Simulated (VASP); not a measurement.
Wanted: the native input for a VASP 6.6.1 run.

* Task: single point
* Functional: PBEsol
* Potentials or basis: VASP PAW PBE potentials, release 64 (N, B)
* Cutoff: 520 eV
* k mesh: 11 × 4 × 1
* Occupations: gaussian, width 0.05 eV
* Spin: no spin polarisation
* Dipole correction: yes
* Further INCAR settings: LREAL = Auto; ALGO = Normal; EDIFF = 1e-06; NBANDS = 66; ISYM = 0

The structure of BN lies in POSCAR:

```
BN
1.0
    2.5043488586      0.0000000000      0.0000000000
   -1.2521744293      7.3465324432      0.0000000000
    0.0000000000      0.0000000000     27.0876275071
N B
12 12
Direct
    0.1722082852      0.3444165704      0.2768791766
    0.4585223507      0.9170447014      0.3406279833
    0.7157851638      0.4315703276      0.3533777446
    0.0020992294      0.0041984587      0.4171265513
    0.2593620425      0.5187240849      0.4298763126
    0.5456761080      0.0913522160      0.4936251193
    0.8029389211      0.6058778422      0.5063748807
    0.0892529866      0.1785059732      0.5701236874
    0.3465157997      0.6930315995      0.5828734487
    0.6328298653      0.2656597305      0.6466222554
    0.8900926784      0.7801853567      0.6593720167
    0.1764067439      0.3528134878      0.7231208234
    0.6867339114      0.3734678228      0.3023786993
    0.9439967245      0.8879934490      0.3151284606
    0.2303107900      0.4606215801      0.3788772673
    0.4875736031      0.9751472063      0.3916270286
    0.7738876687      0.5477753373      0.4553758353
    0.0311504818      0.0623009636      0.4681255967
    0.3174645473      0.6349290946      0.5318744033
    0.5747273604      0.1494547208      0.5446241647
    0.8610414259      0.7220828519      0.6083729714
    0.1183042390      0.2366084781      0.6211227327
    0.4046183046      0.8092366092      0.6848715394
    0.6618811177      0.3237622354      0.6976213007
```

These files were run (other wordings do the same):

INCAR

```
SYSTEM = BN
  PREC = Accurate
  ENCUT = 520
  EDIFF = 1E-6
  ISMEAR = 0
  SIGMA = 0.05
  LREAL = Auto
  LASPH = .True.
  NELM = 100
  ALGO = Normal
  ISIF = 2
  LWAVE = .False.
  LCHARG = .True.
  LDIPOL = .True.
  IDIPOL = 3
  DIPOL = 0.5 0.5 0.500
  GGA = PS
  LELF = .True.
  LVHAR = .True.
  LVACPOTAV = .True.
  NBANDS = 66
  ISYM = 0
```

KPOINTS

```
regular mesh
0
Gamma
  11 4 1
  0 0 0
```

Potentials or basis: VASP PAW PBE potentials, release 64 (N, B).

Launch:

```sh
$ cat potpaw_PBE.64/N/POTCAR potpaw_PBE.64/B/POTCAR > POTCAR
$ mpirun -np 1 vasp_std > vasp.out
```

Results of the run:

```json
{
  "Largest force": "2.899 eV/Å",
  "Band gap on the k mesh": "zero (bands 48 and 49 overlap by 0.24 eV)"
}
```

Caveat: the PAW data sets were made with another functional, which shifts forces and pressure a little.

It took 50 min on 1 thread of Intel(R) Xeon(R) Platinum 8488C (Sapphire Rapids), on a shared host, peak memory 0.82 GiB.
